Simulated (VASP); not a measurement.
Wanted: the native input for a VASP 6.6.1 run.

```
Task                   : relaxation of cell and atoms
Functional             : PBE
Potentials or basis    : VASP PAW PBE potentials, release 64 (V_sv)
Cutoff                 : 500 eV
k mesh                 : 6 × 6 × 8
Occupations            : gaussian, width 0.1 eV
Spin                   : collinear spin
Starting moments       : [1.18, -0.14, -0.14] μB
Dipole correction      : no
Further INCAR settings : ALGO = Normal; EDIFF = 1e-07; IBRION = 2; EDIFFG = -0.05; NSW = 80; ISIF = 3
```

The structure of V lies in POSCAR:

```
V
1.0
    4.4403798700      0.0000000000      0.0000000000
   -2.2201899350      3.8454817698      0.0000000000
    0.0000000000      0.0000000000      2.7461126142
V
3
Direct
    0.0000000000      0.0000000000      0.0000000000
    0.3333333333      0.6666666667      0.5000000000
    0.6666666667      0.3333333333      0.5000000000
```

This isn't the form of V at room conditions, which is bcc.

These files were run (other wordings do the same):

INCAR

```
  PREC = Accurate
  ENCUT = 500
  EDIFF = 1E-7
  ISMEAR = 0
  SIGMA = 0.1
  LREAL = F
  LASPH = T
  NELM = 200
  ALGO = Normal
  ISIF = 3
  LWAVE = F
  LCHARG = F
  ISPIN = 2
  MAGMOM = 1.18 -0.14 -0.14
  LORBIT = 11
  LMAXMIX = 4
  GGA = PE
  IBRION = 2
  NSW = 80
  EDIFFG = -0.05
  GGA_COMPAT = F
  NELMIN = 4
```

KPOINTS

```
regular mesh
0
Gamma
  6 6 8
```

Potentials or basis: VASP PAW PBE potentials, release 64 (V_sv).

Launch:

```sh
$ cat potpaw_PBE.64/V_sv/POTCAR > POTCAR
$ mpirun -np 1 vasp_std > vasp.out
```

Results of the run:

The relaxed volume is 13.65 Å³/atom, the relaxed cell is a = 4.452 Å, b = 4.452 Å, c = 2.386 Å, α = 90.00°, β = 90.00°, γ = 120.00° and the space group after relaxing (to 0.1 Å) is P6/mmm (No. 191). The energy gained by relaxing is 241.2 meV/atom and the ionic steps are 7. The pressure after relaxing is 0.0 GPa and the net moment is 0.00 μB per cell. The valence electrons inside the program's atomic spheres are V 11.62, 11.68 (each value once).

Caveat: the moments typed at the start vanished in this run.

Run time: 11 min on 1 thread of Oxide Virtual Turin-like Processor, on a shared host, peak memory 0.17 GiB.
